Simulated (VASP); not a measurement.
Crystal: ScAl3.

```
Sc Al
1.0
     4.08781    0.00000    0.00000
     0.00000    4.08781    0.00000
     0.00000    0.00000    4.08781
Sc Al
1 3
Direct
  0.00000 0.00000 0.00000
  0.50000 0.00000 0.50000
  0.00000 0.50000 0.50000
  0.50000 0.50000 0.00000
```

```yaml
Program: VASP 6.6.1
Task: relaxation of cell and atoms
Functional: PBE
Dispersion: D3(BJ)
Potentials_or_basis: VASP PAW PBE potentials, release 64 (Sc_sv, Al)
Cutoff: 600 eV
k_mesh: 10 × 10 × 10
Occupations: gaussian, width 0.1 eV
Spin: no spin polarisation
```

At the start: pressure -2.5 GPa; volume 17.08 Å³/atom.

How do energy, volume and symmetry change on relaxing?

Over 3 steps the energy falls by 3.8 meV/atom and the volume is 16.60 Å³/atom (-2.8 %); space group Pm-3m (No. 221, to 0.1 Å) before and after.

The path:
| step | energy change (eV) | largest force (eV/Å) | pressure (GPa) | volume (Å³) |
| --- | --- | --- | --- | --- |
| 1 | 0.0000 | 0.0000 | -2.52 | 68.31 |
| 2 | -0.0131 | 0.0000 | 1.05 | 65.69 |
| 3 | -0.0154 | 0.0000 | 0.00 | 66.40 |

Final structure:
```cif
data_structure
_symmetry_space_group_name_H-M 'P 1'
_symmetry_Int_Tables_number 1
_cell_length_a 4.0494
_cell_length_b 4.0494
_cell_length_c 4.0494
_cell_angle_alpha 90.000
_cell_angle_beta 90.000
_cell_angle_gamma 90.000
_cell_volume 66.40
loop_
_atom_site_label
_atom_site_type_symbol
_atom_site_fract_x
_atom_site_fract_y
_atom_site_fract_z
_atom_site_occupancy
Sc1 Sc 0.00000 0.00000 0.00000 1
Al1 Al 0.50000 0.00000 0.50000 1
Al2 Al 0.00000 0.50000 0.50000 1
Al3 Al 0.50000 0.50000 0.00000 1
```

Cost: the PBE+D3(BJ) cell relaxation behind this (4 atoms in its input) took 2 min of wall time on one MPI rank of Intel Xeon 6975P-C. The command was `mpirun -np 1 vasp_std > vasp.out`. The host was shared, so the time is rough.
